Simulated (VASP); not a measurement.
**Nb: single point with PBEsol**

The system is Nb.

```
CELL_PARAMETERS angstrom
-1.71641 1.71641 1.71641
1.71641 -1.71641 1.71641
1.71641 1.71641 -1.71641
ATOMIC_POSITIONS crystal
Nb 0.00000 0.00000 0.00000
```

This cell differs from its parent crystal: Zr replaced by Nb, lengths x 0.962, strained.

| Quantity | Value |
| --- | --- |
| Program | VASP 6.6.1 |
| Task | single point |
| Functional | PBEsol |
| Potentials or basis | VASP PAW PBE potentials, release 64 (Nb_sv) |
| Cutoff | 500 eV |
| k mesh | 8 × 8 × 8 |
| Occupations | gaussian, width 0.1 eV |
| Spin | no spin polarisation |
| Dipole correction | no |
| Further INCAR settings | ALGO = Normal; EDIFF = 1e-06; NBANDS = 12 |

- Pressure: -20.5 GPa
- Band gap on the k mesh: zero (an odd number of electrons rules out a gap without spin polarisation)

Levels at points of the mesh, in eV from the Fermi level:
| k point | band 4 | band 5 | band 6 | band 7 | band 8 | band 9 |
| --- | --- | --- | --- | --- | --- | --- |
| (0.00, 0.00, 0.00) | -29.90 | -5.64 | 0.46 | 0.46 | 0.46 | 3.00 |
| (0.50, 0.00, 0.00) | -29.91 | -3.21 | -1.28 | 1.87 | 2.97 | 3.56 |
| (0.50, 0.50, 0.50) | -30.56 | -3.04 | -3.04 | 4.95 | 4.95 | 4.95 |

Run time: 12 s on 1 thread of Intel Xeon 8259CL (shared host), peak memory 0.13 GiB.

Caveat: the cell differs from its parent crystal (Zr replaced by Nb, lengths x 0.962, strained); the cell stands under tension; the PAW data sets were made with another functional, which shifts forces and pressure a little.
